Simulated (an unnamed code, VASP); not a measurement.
# SiGe3Pt: VASP beside the unnamed code

```
Si Ge Pt
1.0
     4.05771    0.00000    0.00000
    -2.02885    3.51408    0.00000
     0.00000    0.00000    7.63419
Si Ge Pt
1 3 1
Direct
  0.00000 0.00000 0.44835
  0.66667 0.33333 0.54466
  0.66667 0.33333 0.87986
  0.00000 0.00000 0.12576
  0.33333 0.66667 0.00137
```

Alike in both runs: functional PBE; k mesh 12 × 12 × 4; occupations gaussian, width 0.1 eV; no spin polarisation.

The unnamed code relaxed the structure, and its values are those at the end. VASP's run is a single point on that final structure, the one shown.

```csv
,VASP,unnamed code
version,VASP 6.6.1,unnamed code
potentials or method,"VASP PAW PBE potentials, release 64 (Si, Ge_d, Pt)","scalar-relativistic, plane waves, PAW"
plane-wave cutoff (eV),520,420
valence electrons in the cell,56,64
```

```tsv
	VASP	unnamed code	unnamed code less VASP
gap on the k mesh at the Fermi level (eV)	none	none	-
pressure (GPa)	0.0	0.0	+0.04
```

A gap of «none» marks a metal or a gap that the smearing closes. VASP's potentials hold 56 valence electrons a cell and the unnamed code's 64, so a difference there can come from the potentials and not from the codes.

Spin-orbit coupling is off throughout.

Cost of the runs:

- unnamed code: 172 s of wall time on 1 thread of an Intel Xeon at 2.5 GHz (Skylake/Cascade Lake), started by `dft run input.yaml --threads 1 --pin off --max-ram 2560MiB --backend cpu --events-out ev --progress --plain --runs-dir out`.

Each run was timed once on a shared host, so it is rough. The unnamed code's time covers its whole relaxation, of 4 steps. The unnamed code was a development build. These times show the scale of the cost.
